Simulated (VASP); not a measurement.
# MgMoH4 (P4/mmm) in VASP: a series of runs

MgMoH4 is run at these levels: PBE; tasks: single point, relaxation of cell and atoms.

Program: VASP 6.6.1. These are calculated values, not measurements. Logs are shortened: lines on timing, memory, paths and dates and some standing lists are left out, and cuts for length are marked.

### Step 1. The cell of the first run

It takes space group P4/mmm (No. 123, tetragonal). The conventional cell has a = 3.165 Å, b = 3.165 Å, c = 4.595 Å, α = 90.00°, β = 90.00°, γ = 90.00°. Within 2.7 Å of Mg (site symmetry 4/mmm) lie 8 H at 2.02 Å. H (site symmetry 2mm) has 2 Mo at 1.89 Å and 2 Mg at 2.02 Å and 6 H at 2.08 to 2.52 Å within 2.6 Å. Mo (site symmetry 4/mmm) has 8 H at 1.89 Å within 2.5 Å.

### Step 2. Single point, PBE

Input file INCAR:

```
SYSTEM = MgMoH4
ALGO = Normal
EDIFF = 1E-6
ENCUT = 520
GGA = PE
ISIF = 2
ISMEAR = 0
LASPH = .True.
LCHARG = .False.
LREAL = .False.
LWAVE = .False.
NBANDS = 19
NELM = 60
PREC = Accurate
SIGMA = 0.1
```

Input file KPOINTS:

```
k-points
0
Gamma
  4 4 4
  0 0 0
```

Input file POSCAR:

```
MgMoH4
1.0
    3.1650289558      0.0000000000      0.0000000000
    0.0000000000      3.1650289558      0.0000000000
    0.0000000000      0.0000000000      4.5954000880
Mg H Mo
1 4 1
Direct
    0.5000000000      0.5000000000      0.5000000000
    0.5000000000      0.0000000000      0.2260243222
    0.0000000000      0.5000000000      0.7739756778
    0.5000000000      0.0000000000      0.7739756778
    0.0000000000      0.5000000000      0.2260243222
    0.0000000000      0.0000000000      0.0000000000
```

Potentials or basis: VASP PAW PBE potentials, release 64 (Mg, H, Mo_sv).

Started as:

```console
cat potpaw_PBE.64/Mg/POTCAR potpaw_PBE.64/H/POTCAR potpaw_PBE.64/Mo_sv/POTCAR > POTCAR
mpirun -np 1 vasp_std > vasp.out
```

OUTCAR:

```text
SYSTEM = MgMoH4
   EDIFF = 1E-6
   ENCUT = 520
   GGA = PE
   ISIF = 2
   ISMEAR = 0
   LASPH = .True.
   LREAL = .False.
   NELM = 60
   PREC = Accurate

 ion  position               nearest neighbor table
   1  0.500  0.500  0.500-   2 2.02   3 2.02   4 2.02   5 2.02   2 2.02   4 2.02   3 2.02   5 2.02
                             6 3.21   6 3.21   6 3.21   6 3.21   6 3.21   6 3.21   6 3.21   6 3.21
   2  0.500  0.000  0.226-   6 1.89   6 1.89   1 2.02   1 2.02
   3  0.000  0.500  0.774-   6 1.89   6 1.89   1 2.02   1 2.02
   4  0.500  0.000  0.774-   6 1.89   6 1.89   1 2.02   1 2.02
   5  0.000  0.500  0.226-   6 1.89   6 1.89   1 2.02   1 2.02
   6  0.000  0.000  0.000-   2 1.89   3 1.89   4 1.89   5 1.89   3 1.89   5 1.89   2 1.89   4 1.89
                             1 3.21   1 3.21   1 3.21   1 3.21   1 3.21   1 3.21   1 3.21   1 3.21

  LATTYP: Found a simple tetragonal cell.
 ALAT       =     3.1650289558
 C/A-ratio  =     1.4519298724

  Lattice vectors:

 A1 = (   3.1650289558,   0.0000000000,   0.0000000000)
 A2 = (   0.0000000000,   3.1650289558,   0.0000000000)
 A3 = (   0.0000000000,   0.0000000000,   4.5954000880)

Analysis of symmetry for initial positions (statically):
=====================================================================
 Subroutine PRICEL returns:
 Original cell was already a primitive cell.

 Routine SETGRP: Setting up the symmetry group for a
 simple tetragonal supercell.

 Subroutine GETGRP returns: Found 16 space group operations
 (whereof 16 operations were pure point group operations)
 out of a pool of 16 trial point group operations.

The static configuration has the point symmetry D_4h.

Analysis of symmetry for dynamics (positions and initial velocities):
=====================================================================
 Subroutine PRICEL returns:
 Original cell was already a primitive cell.

 Routine SETGRP: Setting up the symmetry group for a
 simple tetragonal supercell.

 Subroutine GETGRP returns: Found 16 space group operations
 (whereof 16 operations were pure point group operations)
 out of a pool of 16 trial point group operations.

The dynamic configuration has the point symmetry D_4h.

 Subroutine INISYM returns: Found 16 space group operations
 (whereof 16 operations are pure point group operations),
 and found     1 'primitive' translations

----------------------------------------------------------------------------------------

                                     Primitive cell

  volume of cell :      46.0340

  direct lattice vectors                    reciprocal lattice vectors
     3.165028956  0.000000000  0.000000000     0.315952876  0.000000000  0.000000000
     0.000000000  3.165028956  0.000000000     0.000000000  0.315952876  0.000000000
     0.000000000  0.000000000  4.595400088     0.000000000  0.000000000  0.217608909

  length of vectors
     3.165028956  3.165028956  4.595400088     0.315952876  0.315952876  0.217608909

  position of ions in fractional coordinates (direct lattice)
     0.500000000  0.500000000  0.500000000
     0.500000000  0.000000000  0.226024322
     0.000000000  0.500000000  0.773975678
     0.500000000  0.000000000  0.773975678
     0.000000000  0.500000000  0.226024322
     0.000000000  0.000000000  0.000000000

  ion indices of the primitive-cell ions
   primitive index   ion index
                 1           1
                 2           2
                 3           3
                 4           4
                 5           5
                 6           6

----------------------------------------------------------------------------------------

 KPOINTS: k-points

Automatic generation of k-mesh.
 Grid dimensions read from file:
 generate k-points for:    4    4    4

 Generating k-lattice:

  Cartesian coordinates                     Fractional coordinates (reciprocal lattice)
     0.078988219  0.000000000  0.000000000     0.250000000  0.000000000  0.000000000
     0.000000000  0.078988219  0.000000000     0.000000000  0.250000000  0.000000000
     0.000000000  0.000000000  0.054402227     0.000000000  0.000000000  0.250000000

  Length of vectors
     0.078988219  0.078988219  0.054402227

  Shift w.r.t. Gamma in fractional coordinates (k-lattice)
     0.000000000  0.000000000  0.000000000

 Subroutine IBZKPT returns following result:
 ===========================================

 Found     18 irreducible k-points:

 Following reciprocal coordinates:
            Coordinates               Weight
  0.000000  0.000000  0.000000      1.000000
  0.250000  0.000000  0.000000      4.000000
  0.500000  0.000000  0.000000      2.000000
  0.250000  0.250000  0.000000      4.000000
  0.500000  0.250000  0.000000      4.000000
  0.500000  0.500000  0.000000      1.000000
[... 10 lines left out ...]
  0.500000  0.250000  0.500000      4.000000
  0.500000  0.500000  0.500000      1.000000
   k-points           NKPTS =     18   k-points in BZ     NKDIM =     18   number of bands    NBANDS=     19
   number of dos      NEDOS =    301   number of ions     NIONS =      6
   total plane-waves  NPLWV =  20736
   dimension x,y,z NGX =    24 NGY =   24 NGZ =   36
   dimension x,y,z NGXF=    48 NGYF=   48 NGZF=   72
   ions per type =               1   4   1
   NGX,Y,Z   is equivalent  to a cutoff of  12.61, 12.61, 13.02 a.u.
   NGXF,Y,Z  is equivalent  to a cutoff of  25.21, 25.21, 26.05 a.u.
 SYSTEM =  MgMoH4
   PREC   = accura    normal or accurate (medium, high low for compatibility)
   ISTART =      0    job   : 0-new  1-cont  2-samecut
   ICHARG =      2    charge: 1-file 2-atom 10-const
   ISPIN  =      1    spin polarized calculation?
   LNONCOLLINEAR =      F non collinear calculations
   LSORBIT =      F    spin-orbit coupling
   LASPH  =      T    aspherical Exc in radial PAW
   ENCUT  =  520.0 eV  38.22 Ry    6.18 a.u.   5.88  5.88  8.54*2*pi/ulx,y,z
   NELM   =     60;   NELMIN=  2; NELMDL= -5     # of ELM steps
   EDIFF  = 0.1E-05   stopping-criterion for ELM
   LREAL  =      F    real-space projection
   EDIFFG = 0.1E-04   stopping-criterion for IOM
   NSW    =      0    number of steps for IOM
   IBRION =     -1    ionic relax: 0-MD 1-quasi-New 2-CG
   NFREE  =      0    steps in history (QN), initial steepest desc. (CG)
   ISIF   =      2    stress and relaxation
   ISYM   =      2    0-nonsym 1-usesym 2-fastsym
   POTIM  = 0.5000    time-step for ionic-motion
   TEBEG  =    0.0;   TEEND  =   0.0 temperature during run
   PSTRESS=    0.0 pullay stress
   NELECT =      20.0000    total number of electrons
   NUPDOWN=      -1.0000    fix difference up-down
   EMIN   =  10.00;   EMAX   =-10.00  energy-range for DOS
   EFERMI =   0.00;   METHOD = LEGACY
   ISMEAR =     0;   SIGMA  =   0.10  broadening in eV -4-tet -1-fermi 0-gaus
   EFERMI_NEDOS =   21; number of points for ismear=-14 and -15
   IALGO  =     38    algorithm
   IMIX   =      4    mixing-type and parameters
     AMIX     =   0.40;   BMIX     =  1.00
     AMIX_MAG =   1.60;   BMIX_MAG =  1.00
  volume/ion in A,a.u.               =       7.67        51.78
  Fermi-wavevector in a.u.,A,eV,Ry     =   1.239915  2.343100 20.917451  1.537389
  Thomas-Fermi vector in A             =   2.374378
   LORBIT       =      0    0 simple, 1 ext, 2 COOP (PROOUT), +10 PAW based schemes
   GGA     = PE    functional components
   LHFCALC =     F    Hartree Fock is set to
   AEXX    =    0.0000 exact exchange contribution
   IVDW    =     0    specifies the selected vdW correction
   LEPSILON=     F    determine dielectric tensor
   LRPA    =     F    only Hartree local field effects (RPA)
 non-spin polarized calculation
 Gauss-broadening in eV      SIGMA  =   0.10
  energy-cutoff  :      520.00
  volume of cell :       46.03
 maximum number of plane-waves:      1256
 NGX is ok and might be reduce to    24

 number of electron      19.9999998 magnetization

 Free energy of the ion-electron system (eV)
  ---------------------------------------------------
  ext. energy  EPLUGINS =         0.00000000
  ---------------------------------------------------
  free energy    TOTEN  =       -26.16738114 eV

  energy without entropy =      -26.15420530  energy(sigma->0) =      -26.16079322

 E-fermi :   6.3947     XC(G=0): -10.9015

 val. band max:        6.3507771993   @ k =   0.2500   0.0000   0.2500
 cond. band min:       6.4515569453   @ k =   0.2500   0.0000   0.0000
 fundamental gap:      0.1007797460
 Fermi energy:         6.3947394152

 k-point     1 :       0.0000    0.0000    0.0000
  band No.  band energies     occupation
      1     -54.5449      2.00000
      2     -28.6303      2.00000
      3     -28.6303      2.00000
      4     -28.5296      2.00000
      5      -4.4293      2.00000
      6       0.0353      2.00000
[... 11 lines left out ...]
     18      20.2980      0.00000
     19      20.7340      0.00000

 k-point     2 :       0.2500    0.0000    0.0000
  band No.  band energies     occupation
      1     -54.5340      2.00000
      2     -28.7804      2.00000
      3     -28.6197      2.00000
      4     -28.5078      2.00000
      5      -3.4863      2.00000
      6       0.1634      2.00000
[... 11 lines left out ...]
     18      17.4151      0.00000
     19      18.3712      0.00000

 k-point     3 :       0.5000    0.0000    0.0000
  band No.  band energies     occupation
      1     -54.5230      2.00000
      2     -28.9270      2.00000
      3     -28.6092      2.00000
      4     -28.4859      2.00000
      5      -1.7730      2.00000
      6      -0.6413      2.00000
[... 302 lines left out ...]
      1     -54.5121      2.00000
      2     -28.9120      2.00000
      3     -28.7550      2.00000
      4     -28.4679      2.00000
      5      -0.8900      2.00000
      6       0.2385      2.00000
[... 11 lines left out ...]
     18      16.1515      0.00000
     19      17.0407      0.00000

 k-point    18 :       0.5000    0.5000    0.5000
  band No.  band energies     occupation
      1     -54.5013      2.00000
      2     -28.8976      2.00000
      3     -28.8976      2.00000
      4     -28.4465      2.00000
      5      -0.3328      2.00000
      6      -0.3328      2.00000
[... 11 lines left out ...]
     18      18.2877      0.00000
     19      18.2877      0.00000

------------------------ aborting loop because EDIFF is reached ----------------------------------------

  FORCE on cell =-STRESS in cart. coord.  units (eV):
  Direction    XX          YY          ZZ          XY          YZ          ZX
  --------------------------------------------------------------------------------------
  -------------------------------------------------------------------------------------
  Total       -0.1072626     -0.1072626     -0.1105457      0.0000000     -0.0000000      0.0000000
  in kB       -3.7331903     -3.7331903     -3.8474549      0.0000000     -0.0000000      0.0000000
  external PRESSURE =      -3.7712785 kB  Pullay stress =       0.0000000 kB

 VOLUME and BASIS-vectors are now :
 -----------------------------------------------------------------------------
  energy-cutoff  :      520.00
  volume of cell :       46.03
      direct lattice vectors                 reciprocal lattice vectors
     3.165028956  0.000000000  0.000000000     0.315952876  0.000000000  0.000000000
     0.000000000  3.165028956  0.000000000     0.000000000  0.315952876  0.000000000
     0.000000000  0.000000000  4.595400088     0.000000000  0.000000000  0.217608909

 POSITION                                       TOTAL-FORCE (eV/Angst)
 -----------------------------------------------------------------------------------
      1.58251      1.58251      2.29770         0.000000      0.000000      0.000000
      1.58251      0.00000      1.03867         0.000000      0.000000      0.014602
      0.00000      1.58251      3.55673        -0.000000     -0.000000     -0.014602
      1.58251      0.00000      3.55673        -0.000000     -0.000000     -0.014602
      0.00000      1.58251      1.03867         0.000000      0.000000      0.014602
      0.00000      0.00000      0.00000         0.000000      0.000000      0.000000
 -----------------------------------------------------------------------------------
    total drift:                                0.000000      0.000000      0.000000

  FREE ENERGIE OF THE ION-ELECTRON SYSTEM (eV)
  ---------------------------------------------------
  free  energy   TOTEN  =       -26.1673811394 eV

  energy  without entropy=      -26.1542052968  energy(sigma->0) =      -26.16079322
```

It took 12 s on 1 thread of Intel Xeon Platinum 8488C (Sapphire Rapids), shared host; peak memory 0.16 GiB.

What came out:

| Quantity | Value |
| --- | --- |
| Free energy | -26.1674 eV |
| Pressure | -0.4 GPa |
| Largest force | 0.015 eV/Å |
| Band gap on the k mesh | zero (bands 10 and 11 overlap by 0.58 eV) |

Forces in eV/Å, atoms in the order of the input:
```
Mg   0.000  0.000  0.000
H    0.000  0.000  0.015
H    0.000  0.000 -0.015
H    0.000  0.000 -0.015
H    0.000  0.000  0.015
Mo   0.000  0.000  0.000
```

Levels at points of the mesh, in eV from the Fermi level:
```
           k point  band 6  band 7  band 8  band 9  band 10  band 11  band 12  band 13  band 14  band 15
(0.00, 0.00, 0.00)   -6.36   -5.79   -3.22   -0.12    -0.12     0.26     1.25     4.17     4.21     6.38
(0.50, 0.00, 0.00)   -7.04   -6.44   -3.13   -2.34    -0.37     0.25     2.53     3.61     6.07     6.36
(0.50, 0.50, 0.00)   -5.80   -5.50   -5.50   -3.91    -1.46     1.94     4.52     4.61     4.68     5.89
(0.00, 0.00, 0.50)   -8.66   -6.09   -1.29   -1.26    -0.34    -0.34     1.26     4.62     6.94     8.47
(0.50, 0.00, 0.50)   -7.26   -5.55   -5.52   -0.70    -0.34     0.08     2.62     2.84     5.86     6.74
(0.50, 0.50, 0.50)   -6.73   -4.25   -4.25   -3.61     0.24     1.84     1.94     1.98     3.71     3.71
```

Caveat: the k points lie up to 0.50 Å⁻¹ apart, too coarse for converged energies and pressures of a metal.

### Step 3. Single point, PBE

Input file INCAR:

```
SYSTEM = MgMoH4
  PREC = Accurate
  ENCUT = 520
  EDIFF = 1E-7
  ISMEAR = 0
  SIGMA = 0.1
  LREAL = .False.
  LASPH = .True.
  NELM = 100
  ALGO = Normal
  ISIF = 2
  LWAVE = .False.
  LCHARG = .False.
  GGA = PE
  NBANDS = 19
```

Input file KPOINTS:

```
Automatic mesh
0
Gamma
  6 6 4
  0 0 0
```

Input file POSCAR:

```
MgMoH4
1.0
    3.1843089308      0.0000000000      0.0000000000
    0.0000000000      3.1843089308      0.0000000000
    0.0000000000      0.0000000000      4.5347099414
Mg H Mo
1 4 1
Direct
    0.5000000000      0.5000000000      0.5000000000
    0.5000000000      0.0000000000      0.2254963085
    0.0000000000      0.5000000000      0.7745036915
    0.5000000000      0.0000000000      0.7745036915
    0.0000000000      0.5000000000      0.2254963085
    0.0000000000      0.0000000000      0.0000000000
```

Potentials or basis: VASP PAW PBE potentials, release 64 (Mg, H, Mo_sv).

Started as:

```console
cat potpaw_PBE.64/Mg/POTCAR potpaw_PBE.64/H/POTCAR potpaw_PBE.64/Mo_sv/POTCAR > POTCAR
mpirun -np 1 vasp_std > vasp.out
```

Run time: 17 s. Hardware: 1 thread of Intel Xeon Platinum 8488C (Sapphire Rapids), shared host; peak memory 0.17 GiB.

It converged, with:

```
Free energy            : -26.1627 eV
Pressure               : -0.2 GPa
Largest force          : 0.011 eV/Å
Band gap on the k mesh : zero (bands 10 and 11 overlap by 0.66 eV)
```

Forces on the atoms (eV/Å):
```
Mg   0.000  0.000  0.000
H    0.000  0.000  0.011
H    0.000  0.000 -0.011
H    0.000  0.000 -0.011
H    0.000  0.000  0.011
Mo   0.000  0.000  0.000
```

Stress tensor (GPa, compression positive):
```
-0.15  0.00  0.00
 0.00 -0.15  0.00
 0.00  0.00 -0.37
```

Levels at points of the mesh, in eV from the Fermi level:
```csv
k point,band 7,band 8,band 9,band 10,band 11,band 12,band 13,band 14
"(0.00, 0.00, 0.00)",-5.70,-3.23,-0.19,-0.19,0.20,1.21,4.17,4.39
"(0.50, 0.00, 0.00)",-6.41,-3.10,-2.38,-0.39,0.17,2.44,3.66,6.11
"(0.50, 0.50, 0.00)",-5.64,-5.64,-3.93,-1.57,1.87,4.51,4.53,4.65
"(0.00, 0.00, 0.50)",-6.19,-1.40,-1.23,-0.43,-0.43,1.22,4.82,7.03
"(0.50, 0.00, 0.50)",-5.61,-5.58,-0.66,-0.36,-0.02,2.69,2.74,5.86
"(0.50, 0.50, 0.50)",-4.36,-4.36,-3.60,0.23,1.76,1.87,1.89,3.75
```

### Step 4. Single point, PBE

This run uses another cell than the first one, of 13.69 Å³/atom.

Input file INCAR:

```
SYSTEM = MgMoH4
ALGO = Normal
EDIFF = 1E-6
ENCUT = 520
GGA = PE
ISIF = 2
ISMEAR = 0
LASPH = .True.
LCHARG = .True.
LELF = .True.
LREAL = .False.
LVHAR = .True.
LWAVE = .False.
NBANDS = 19
NELM = 80
PREC = Accurate
SIGMA = 0.1
```

Input file KPOINTS:

```
k-points
0
Gamma
  4 4 4
  0 0 0
```

Input file POSCAR:

```
MgMoH4
1.0
    3.8726432800      0.0000000000      0.0000000000
    0.0000000000      3.8726432800      0.0000000000
    0.0000000000      0.0000000000      5.4767446500
Mg H Mo
1 4 1
Direct
    0.5000000000      0.5000000000      0.5000000000
    0.5000000000      0.0000000000      0.2500000000
    0.0000000000      0.5000000000      0.7500000000
    0.5000000000      0.0000000000      0.7500000000
    0.0000000000      0.5000000000      0.2500000000
    0.0000000000      0.0000000000      0.0000000000
```

Started as:

```console
cat potpaw_PBE.64/Mg/POTCAR potpaw_PBE.64/H/POTCAR potpaw_PBE.64/Mo_sv/POTCAR > POTCAR
mpirun -np 1 vasp_std > vasp.out
```

It took 22 s on 1 thread of Intel Xeon Platinum 8488C (Sapphire Rapids), shared host; peak memory 0.19 GiB.

It converged, with:

| Quantity | Value |
| --- | --- |
| Free energy | -21.6163 eV |
| Pressure | -22.9 GPa |
| Largest force | 0.747 eV/Å |
| Band gap on the k mesh | zero (bands 10 and 11 overlap by 0.24 eV) |

Forces in eV/Å, atoms in the order of the input:
```
Mg   0.000  0.000  0.000
H    0.000  0.000 -0.747
H    0.000  0.000  0.747
H    0.000  0.000  0.747
H    0.000  0.000 -0.747
Mo   0.000  0.000  0.000
```

Stress tensor (GPa, compression positive):
```
-23.01   0.00   0.00
  0.00 -23.01   0.00
  0.00   0.00 -22.79
```

Levels at points of the mesh, in eV from the Fermi level:
```
           k point  band 6  band 7  band 8  band 9  band 10  band 11  band 12  band 13  band 14  band 15
(0.00, 0.00, 0.00)   -4.04   -3.45   -1.31   -0.06    -0.06     0.03     0.36     1.81     1.93     4.45
(0.50, 0.00, 0.00)   -5.06   -3.70   -2.23   -0.87    -0.18     0.06     0.92     2.64     2.70     4.00
(0.50, 0.50, 0.00)   -4.07   -3.30   -3.30   -1.79    -0.56     0.65     1.55     2.25     2.90     2.90
(0.00, 0.00, 0.50)   -6.05   -3.13   -1.16   -0.47    -0.16    -0.16     0.37     3.02     4.26     6.02
(0.50, 0.00, 0.50)   -4.43   -3.98   -3.72   -0.27    -0.16     0.00     0.95     1.03     5.04     5.35
(0.50, 0.50, 0.50)   -4.24   -2.98   -2.98   -1.42     0.08     0.50     0.66     1.61     1.61     2.27
```

Caveat: the k points lie up to 0.41 Å⁻¹ apart.

(Part 1 of 2 ends here.)

The gap in the log of VASP goes by the Fermi energy; the results here count the filled bands.